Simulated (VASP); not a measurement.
# TiTe2 (P-3m1) in VASP: a series of runs

Runs on TiTe2. Level: PBE. Tasks: single point.

Everything below comes from runs of VASP 6.6.1. Logs are shortened: lines on timing, memory, paths and dates and some standing lists are left out, and cuts for length are marked.

### Step 1. The cell of the first run

It takes space group P-3m1 (No. 164, trigonal). The conventional cell has a = 3.673 Å, b = 3.673 Å, c = 6.320 Å, α = 90.00°, β = 90.00°, γ = 120.00°. Ti (site symmetry -3m) has 6 Te at 2.69 Å and 6 Ti at 3.67 Å within 3.7 Å. Te (site symmetry 3m) has 3 Ti at 2.69 Å and 9 Te at 3.67 Å within 3.7 Å.

### Step 2. Single point, PBE

File INCAR:

```
PREC     = Accurate       # precision mode
ENCUT    = 500            # plane-wave cutoff, eV
EDIFF    = 1E-6           # SCF threshold, eV
ISMEAR   = -1             # smearing method
SIGMA    = 0.2            # smearing width, eV
LREAL    = False          # projectors in reciprocal space
LASPH    = True           # aspherical terms in the spheres
NELM     = 120            # most SCF steps
ALGO     = Normal         # electronic algorithm
ISIF     = 2              # what is computed and relaxed
LWAVE    = False          # write WAVECAR
LCHARG   = True           # write CHGCAR
GGA      = PE             # functional
LELF     = True           # ELF
LVHAR    = True         
NBANDS   = 19             # bands
GGA_COMPAT= False
```

File KPOINTS:

```
Automatic mesh
0
Gamma
  8 8 4
```

File POSCAR:

```
TiTe2
1.0
    3.6734679966      0.0000000000      0.0000000000
   -1.8367339983      3.1813166536      0.0000000000
    0.0000000000      0.0000000000      6.3198821928
Ti Te
1 2
Direct
    0.0000000000      0.0000000000      0.0000000000
    0.6666666667      0.3333333333      0.2628000000
    0.3333333333      0.6666666667      0.7372000000
```

Potentials or basis: VASP PAW PBE potentials, release 64 (Ti_sv, Te).

Command:

```bash
$ cat potpaw_PBE.64/Ti_sv/POTCAR potpaw_PBE.64/Te/POTCAR > POTCAR
$ mpirun -np 1 vasp_std > vasp.out
```

OUTCAR:

```text
PREC = Accurate
   ENCUT = 500
   EDIFF = 1E-6
   ISMEAR = -1
   LREAL = False
   LASPH = True
   NELM = 120
   ISIF = 2
   GGA = PE

 ion  position               nearest neighbor table
   1  0.000  0.000  0.000-   2 2.69   3 2.69   2 2.69   3 2.69   2 2.69   3 2.69
   2  0.667  0.333  0.263-   1 2.69   1 2.69   1 2.69   3 3.67   3 3.67   3 3.67
   3  0.333  0.667  0.737-   1 2.69   1 2.69   1 2.69   2 3.67   2 3.67   2 3.67

  LATTYP: Found a hexagonal cell.
 ALAT       =     3.6734679966
 C/A-ratio  =     1.7204130262

  Lattice vectors:

 A1 = (   3.6734679966,   0.0000000000,   0.0000000000)
 A2 = (  -1.8367339983,   3.1813166536,   0.0000000000)
 A3 = (   0.0000000000,   0.0000000000,   6.3198821928)

Analysis of symmetry for initial positions (statically):
=====================================================================
 Subroutine PRICEL returns:
 Original cell was already a primitive cell.

 Routine SETGRP: Setting up the symmetry group for a
 hexagonal supercell.

 Subroutine GETGRP returns: Found 12 space group operations
 (whereof 12 operations were pure point group operations)
 out of a pool of 24 trial point group operations.

The static configuration has the point symmetry D_3d.

Analysis of symmetry for dynamics (positions and initial velocities):
=====================================================================
 Subroutine PRICEL returns:
 Original cell was already a primitive cell.

 Routine SETGRP: Setting up the symmetry group for a
 hexagonal supercell.

 Subroutine GETGRP returns: Found 12 space group operations
 (whereof 12 operations were pure point group operations)
 out of a pool of 24 trial point group operations.

The dynamic configuration has the point symmetry D_3d.

 Subroutine INISYM returns: Found 12 space group operations
 (whereof 12 operations are pure point group operations),
 and found     1 'primitive' translations

----------------------------------------------------------------------------------------

                                     Primitive cell

  volume of cell :      73.8571

  direct lattice vectors                    reciprocal lattice vectors
     3.673467997  0.000000000  0.000000000     0.272222325  0.157167630  0.000000000
    -1.836733998  3.181316654  0.000000000     0.000000000  0.314335261  0.000000000
     0.000000000  0.000000000  6.319882193     0.000000000  0.000000000  0.158230798

  length of vectors
     3.673467997  3.673468039  6.319882193     0.314335264  0.314335261  0.158230798

  position of ions in fractional coordinates (direct lattice)
     0.000000000  0.000000000  0.000000000
     0.666666667  0.333333333  0.262800000
     0.333333333  0.666666667  0.737200000

  ion indices of the primitive-cell ions
   primitive index   ion index
                 1           1
                 2           2
                 3           3

----------------------------------------------------------------------------------------

 KPOINTS: Automatic mesh

Automatic generation of k-mesh.
 Grid dimensions read from file:
 generate k-points for:    8    8    4

 Generating k-lattice:

  Cartesian coordinates                     Fractional coordinates (reciprocal lattice)
     0.034027791  0.019645954  0.000000000     0.125000000  0.000000000  0.000000000
     0.000000000  0.039291908  0.000000000     0.000000000  0.125000000  0.000000000
     0.000000000  0.000000000  0.039557699     0.000000000  0.000000000  0.250000000

  Length of vectors
     0.039291908  0.039291908  0.039557699

  Shift w.r.t. Gamma in fractional coordinates (k-lattice)
     0.000000000  0.000000000  0.000000000

 Subroutine IBZKPT returns following result:
 ===========================================

 Found     35 irreducible k-points:

 Following reciprocal coordinates:
            Coordinates               Weight
  0.000000  0.000000  0.000000      1.000000
  0.125000  0.000000  0.000000      6.000000
  0.250000  0.000000  0.000000      6.000000
  0.375000  0.000000  0.000000      6.000000
  0.500000  0.000000  0.000000      3.000000
  0.125000  0.125000  0.000000      6.000000
[... 16 lines left out ...]
 -0.125000  0.500000  0.250000     12.000000
  0.250000  0.250000  0.250000     12.000000
 [... further k-points ...]
   k-points           NKPTS =     35   k-points in BZ     NKDIM =     35   number of bands    NBANDS=     19
   number of dos      NEDOS =    301   number of ions     NIONS =      3
   total plane-waves  NPLWV =  37632
   dimension x,y,z NGX =    28 NGY =   28 NGZ =   48
   dimension x,y,z NGXF=    56 NGYF=   56 NGZF=   96
   ions per type =               1   2
   NGX,Y,Z   is equivalent  to a cutoff of  12.67, 12.67, 12.63 a.u.
   NGXF,Y,Z  is equivalent  to a cutoff of  25.34, 25.34, 25.25 a.u.
 SYSTEM =  unknown system
   PREC   = accura    normal or accurate (medium, high low for compatibility)
   ISTART =      0    job   : 0-new  1-cont  2-samecut
   ICHARG =      2    charge: 1-file 2-atom 10-const
   ISPIN  =      1    spin polarized calculation?
   LNONCOLLINEAR =      F non collinear calculations
   LSORBIT =      F    spin-orbit coupling
   LASPH  =      T    aspherical Exc in radial PAW
   ENCUT  =  500.0 eV  36.75 Ry    6.06 a.u.   6.70  6.70 11.52*2*pi/ulx,y,z
   NELM   =    120;   NELMIN=  2; NELMDL= -5     # of ELM steps
   EDIFF  = 0.1E-05   stopping-criterion for ELM
   LREAL  =      F    real-space projection
   EDIFFG = 0.1E-04   stopping-criterion for IOM
   NSW    =      0    number of steps for IOM
   IBRION =     -1    ionic relax: 0-MD 1-quasi-New 2-CG
   NFREE  =      0    steps in history (QN), initial steepest desc. (CG)
   ISIF   =      2    stress and relaxation
   ISYM   =      2    0-nonsym 1-usesym 2-fastsym
   POTIM  = 0.5000    time-step for ionic-motion
   TEBEG  =    0.0;   TEEND  =   0.0 temperature during run
   PSTRESS=    0.0 pullay stress
   NELECT =      24.0000    total number of electrons
   NUPDOWN=      -1.0000    fix difference up-down
   EMIN   =  10.00;   EMAX   =-10.00  energy-range for DOS
   EFERMI =   0.00;   METHOD = LEGACY
   ISMEAR =    -1;   SIGMA  =   0.20  broadening in eV -4-tet -1-fermi 0-gaus
   EFERMI_NEDOS =   21; number of points for ismear=-14 and -15
   IALGO  =     38    algorithm
   IMIX   =      4    mixing-type and parameters
     AMIX     =   0.40;   BMIX     =  1.00
     AMIX_MAG =   1.60;   BMIX_MAG =  1.00
  volume/ion in A,a.u.               =      24.62       166.14
  Fermi-wavevector in a.u.,A,eV,Ry     =   1.125506  2.126898 17.235371  1.266764
  Thomas-Fermi vector in A             =   2.262183
   LORBIT       =      0    0 simple, 1 ext, 2 COOP (PROOUT), +10 PAW based schemes
   GGA     = PE    functional components
   LHFCALC =     F    Hartree Fock is set to
   AEXX    =    0.0000 exact exchange contribution
   IVDW    =     0    specifies the selected vdW correction
   LEPSILON=     F    determine dielectric tensor
   LRPA    =     F    only Hartree local field effects (RPA)
 non-spin polarized calculation
  energy-cutoff  :      500.00
  volume of cell :       73.86
 maximum number of plane-waves:      1907
 NGX is ok and might be reduce to    28

 number of electron      24.0000002 magnetization

 Free energy of the ion-electron system (eV)
  ---------------------------------------------------
  ext. energy  EPLUGINS =         0.00000000
  ---------------------------------------------------
  free energy    TOTEN  =       -16.14128437 eV

  energy without entropy =      -15.95293745  energy(sigma->0) =      -16.04711091

 E-fermi :   7.8057     XC(G=0): -10.2438

 val. band max:        7.7998649358   @ k =   0.5000   0.0000   0.2500
 cond. band min:       7.8135011440   @ k =   0.1250   0.0000   0.0000
 fundamental gap:      0.0136362082
 Fermi energy:         7.8056548888

 k-point     1 :       0.0000    0.0000    0.0000
  band No.  band energies     occupation
      1     -49.3750      2.00000
      2     -25.6564      2.00000
      3     -25.6564      2.00000
      4     -25.6316      2.00000
      5      -5.0644      2.00000
      6      -3.2944      2.00000
[... 11 lines left out ...]
     18      13.1064      0.00000
     19      14.5798      0.00000

 k-point     2 :       0.1250    0.0000    0.0000
  band No.  band energies     occupation
      1     -49.3742      2.00000
      2     -25.6656      2.00000
      3     -25.6584      2.00000
      4     -25.6293      2.00000
      5      -4.8699      2.00000
      6      -3.1961      2.00000
[... 11 lines left out ...]
     18      14.0584      0.00000
     19      15.4526      0.00000

 k-point     3 :       0.2500    0.0000    0.0000
  band No.  band energies     occupation
      1     -49.3725      2.00000
      2     -25.6877      2.00000
      3     -25.6634      2.00000
      4     -25.6238      2.00000
      5      -4.3224      2.00000
      6      -2.9485      2.00000
[... 11 lines left out ...]
     18      13.7491      0.00000
     19      14.6453      0.00000

 k-point     4 :       0.3750    0.0000    0.0000
  band No.  band energies     occupation
      1     -49.3708      2.00000
      2     -25.7096      2.00000
      3     -25.6683      2.00000
      4     -25.6183      2.00000
      5      -3.5630      2.00000
      6      -2.7299      2.00000
[... 11 lines left out ...]
     18      13.5549      0.00000
     19      13.7999      0.00000

 k-point     5 :       0.5000    0.0000    0.0000
  band No.  band energies     occupation
      1     -49.3701      2.00000
      2     -25.7187      2.00000
      3     -25.6704      2.00000
      4     -25.6160      2.00000
      5      -3.0015      2.00000
      6      -2.8007      2.00000
[... 11 lines left out ...]
     18      13.3636      0.00000
     19      13.6161      0.00000

 k-point     6 :       0.1250    0.1250    0.0000
  band No.  band energies     occupation
      1     -49.3730      2.00000
      2     -25.6801      2.00000
      3     -25.6630      2.00000
      4     -25.6254      2.00000
      5      -4.4982      2.00000
      6      -3.0212      2.00000
[... 11 lines left out ...]
     18      15.0037      0.00000
     19      15.1455      0.00000

 k-point     7 :       0.2500    0.1250    0.0000
  band No.  band energies     occupation
      1     -49.3713      2.00000
      2     -25.6999      2.00000
      3     -25.6702      2.00000
      4     -25.6199      2.00000
      5      -3.8377      2.00000
      6      -2.7712      2.00000
[... 11 lines left out ...]
     18      13.7572      0.00000
     19      14.5639      0.00000

 k-point     8 :       0.3750    0.1250    0.0000
  band No.  band energies     occupation
      1     -49.3701      2.00000
      2     -25.7137      2.00000
      3     -25.6754      2.00000
      4     -25.6160      2.00000
      5      -3.1255      2.00000
      6      -2.6856      2.00000
[... 256 lines left out ...]
 k-point    20 :       0.2500    0.1250    0.2500
  band No.  band energies     occupation
      1     -49.3713      2.00000
      2     -25.6999      2.00000
      3     -25.6702      2.00000
      4     -25.6199      2.00000
      5      -3.7278      2.00000
      6      -2.9240      2.00000
[... 11 lines left out ...]
     18      13.5831      0.00000
     19      14.3463      0.00000

 k-point    21 :      -0.1250    0.3750    0.2500
  band No.  band energies     occupation
      1     -49.3713      2.00000
      2     -25.6999      2.00000
      3     -25.6702      2.00000
      4     -25.6199      2.00000
      5      -3.6840      2.00000
      6      -2.9917      2.00000
[... 11 lines left out ...]
     18      13.5289      0.00000
     19      14.6291      0.00000

 k-point    22 :       0.3750    0.1250    0.2500
  band No.  band energies     occupation
      1     -49.3701      2.00000
      2     -25.7136      2.00000
      3     -25.6754      2.00000
      4     -25.6160      2.00000
      5      -3.1275      2.00000
      6      -2.6597      2.00000
[... 11 lines left out ...]
     18      13.3461      0.00000
     19      14.0045      0.00000

 k-point    23 :      -0.1250    0.5000    0.2500
  band No.  band energies     occupation
      1     -49.3701      2.00000
      2     -25.7136      2.00000
      3     -25.6754      2.00000
      4     -25.6160      2.00000
      5      -3.0088      2.00000
      6      -2.8061      2.00000
[... 11 lines left out ...]
     18      12.9031      0.00000
     19      14.3543      0.00000

 k-point    24 :       0.2500    0.2500    0.2500
  band No.  band energies     occupation
      1     -49.3701      2.00000
      2     -25.7066      2.00000
      3     -25.6825      2.00000
      4     -25.6161      2.00000
      5      -3.1240      2.00000
      6      -2.7019      2.00000
[... 11 lines left out ...]
     18      13.2443      0.00000
     19      14.2049      0.00000

 [... further k-points ...]

------------------------ aborting loop because EDIFF is reached ----------------------------------------

  FORCE on cell =-STRESS in cart. coord.  units (eV):
  Direction    XX          YY          ZZ          XY          YZ          ZX
  --------------------------------------------------------------------------------------
  -------------------------------------------------------------------------------------
  Total        3.1775257      3.1775258      3.8997746      0.0000000     -0.0000000      0.0000000
  in kB       68.9298781     68.9298802     84.5975812      0.0000000     -0.0000000      0.0000000
  external PRESSURE =      74.1524465 kB  Pullay stress =       0.0000000 kB

 VOLUME and BASIS-vectors are now :
 -----------------------------------------------------------------------------
  energy-cutoff  :      500.00
  volume of cell :       73.86
      direct lattice vectors                 reciprocal lattice vectors
     3.673467997  0.000000000  0.000000000     0.272222325  0.157167630  0.000000000
    -1.836733998  3.181316654  0.000000000     0.000000000  0.314335261  0.000000000
     0.000000000  0.000000000  6.319882193     0.000000000  0.000000000  0.158230798

 POSITION                                       TOTAL-FORCE (eV/Angst)
 -----------------------------------------------------------------------------------
      0.00000      0.00000      0.00000        -0.000000     -0.000000     -0.000000
      1.83673      1.06044      1.66087        -0.000000      0.000000      0.839020
     -0.00000      2.12088      4.65902         0.000000     -0.000000     -0.839020
 -----------------------------------------------------------------------------------
    total drift:                                0.000000     -0.000000      0.000000

  FREE ENERGIE OF THE ION-ELECTRON SYSTEM (eV)
  ---------------------------------------------------
  free  energy   TOTEN  =       -16.1412843696 eV

  energy  without entropy=      -15.9529374544  energy(sigma->0) =      -16.04711091
```

Wall time 35 s (1 thread of Intel Xeon (Emerald Rapids), shared host); peak memory 0.21 GiB.

Results:

| Quantity | Value |
| --- | --- |
| Free energy | -16.1413 eV |
| Pressure | 7.4 GPa |
| Largest force | 0.839 eV/Å |
| Band gap on the k mesh | zero (bands 12 and 13 overlap by 0.81 eV) |

Forces on the atoms (eV/Å):
```
Ti   0.000  0.000  0.000
Te   0.000  0.000  0.839
Te   0.000  0.000 -0.839
```

Stress tensor (GPa, compression positive):
```
6.89 0.00 0.00
0.00 6.89 0.00
0.00 0.00 8.46
```

Caveat: the cell stands under pressure; spin-orbit coupling is left out, which moves the levels of the heavy elements; this functional lacks dispersion, which binds layers or chains, so the pressure and a relaxed spacing across them are unreliable.

### Step 3. Single point, PBE

This run uses another cell than the first one, of 26.05 Å³/atom.

File INCAR:

```
SYSTEM = TiTe2
PREC = Accurate
ENCUT = 500
EDIFF = 1E-6
ISMEAR = -1
SIGMA = 0.2
LREAL = .FALSE.
LASPH = .TRUE.
NELM = 120
ALGO = Normal
ISIF = 2
LWAVE = .FALSE.
LCHARG = .FALSE.
GGA = PE
NBANDS = 19
GGA_COMPAT = .FALSE.
```

File KPOINTS:

```
Automatic mesh
0
G
  8 8 4
  0 0 0
```

File POSCAR:

```
TiTe2
1.0
    3.7431237357      0.0000000000      0.0000000000
   -1.8715618678      3.2416402941      0.0000000000
    0.0000000000      0.0000000000      6.4397188336
Ti Te
1 2
Direct
    0.0000000000      0.0000000000      0.0000000000
    0.6666666667      0.3333333333      0.2628000000
    0.3333333333      0.6666666667      0.7372000000
```

Potentials or basis: VASP PAW PBE potentials, release 64 (Ti_sv, Te).

Command:

```bash
$ cat potpaw_PBE.64/Ti_sv/POTCAR potpaw_PBE.64/Te/POTCAR > POTCAR
$ mpirun -np 1 vasp_std > vasp.out
```

It took 54 s on 1 thread of Intel Xeon (Emerald Rapids), shared host; peak memory 0.21 GiB.

It converged, with:

```yaml
Free_energy: -16.2776 eV
Pressure: 2.9 GPa
Largest_force: 0.294 eV/Å
Band_gap_on_the_k_mesh: zero (bands 12 and 13 overlap by 0.72 eV)
```

Forces in eV/Å, atoms in the order of the input:
```
Ti   0.000  0.000  0.000
Te   0.000  0.000  0.294
Te   0.000  0.000 -0.294
```

Stress tensor (GPa, compression positive):
```
2.52 0.00 0.00
0.00 2.52 0.00
0.00 0.00 3.62
```

Levels at points of the mesh, in eV from the Fermi level:
```
           k point  band 8  band 9  band 10  band 11  band 12  band 13  band 14  band 15  band 16  band 17
(0.00, 0.00, 0.00)   -1.67   -1.67     0.41     0.48     0.48     0.67     1.18     1.18     3.23     3.23
(0.50, 0.00, 0.00)   -3.75   -2.75    -2.42    -1.74    -1.12     0.08     1.27     1.62     2.54     3.54
(0.00, 0.00, 0.50)   -2.68   -1.59    -1.59     0.46     0.46     0.84     0.84     1.16     3.69     3.69
(0.50, 0.00, 0.50)   -4.64   -2.43    -2.03    -0.93    -0.57    -0.24     1.27     1.60     2.76     3.71
```

Caveat: spin-orbit coupling is left out, which moves the levels of the heavy elements; this functional lacks dispersion, which binds layers or chains, so the pressure and a relaxed spacing across them are unreliable.
